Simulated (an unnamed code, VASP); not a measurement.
One calculation of K, two programs

```xyz
4
Lattice="3.4599 0.0000 0.0000 -1.7299 2.9963 0.0000 0.0000 0.0000 11.3035" Properties=species:S:1:pos:R:3 pbc="T T T"
K     0.0000    0.0000    0.0000
K     0.0000    1.9976    2.8259
K     0.0000    0.0000    5.6517
K     1.7299    0.9988    8.4776
```

Alike in both runs: task single point; functional PBE; k mesh 6 × 6 × 2; occupations gaussian, width 0.1 eV; no spin polarisation.

|  | VASP | unnamed code |
| --- | --- | --- |
| version | VASP 6.6.1 | unnamed code |
| potentials or method | VASP PAW PBE potentials, release 64 (K_sv) | scalar-relativistic, plane waves, PAW |
| plane-wave cutoff (eV) | 520 | 420 |
| valence electrons in the cell | 36 | 36 |

The unnamed code gave:

| Item | Value |
| --- | --- |
| gap on the k mesh at the Fermi level (eV) | none |
| pressure (GPa) | 16.8 |

**Question.** Estimate VASP's values.

**Answer.** gap on the k mesh at the Fermi level (eV): none; pressure (GPa): 16.9.

A gap of «none» marks a metal or a gap that the smearing closes. With one functional, cell and mesh, what is left measures potentials, basis and numerics.

Cost of the runs:

|  | VASP | unnamed code |
| --- | --- | --- |
| wall time | not given | 1.5 s |
| run on | 1 core | 1 thread |
| processor | AMD EPYC 9R45 (Zen 5) | Arm Neoverse V2 |
| launch command | `mpirun -np 1 vasp_std > vasp.out` | `dft run input.yaml --threads 1 --pin off --max-ram 2560MiB --backend cpu --events-out ev --progress --plain --runs-dir out` |

Each run was timed once on a host shared with other jobs, which can slow it. A time includes anything else that the run computed. The unnamed code was a development build.
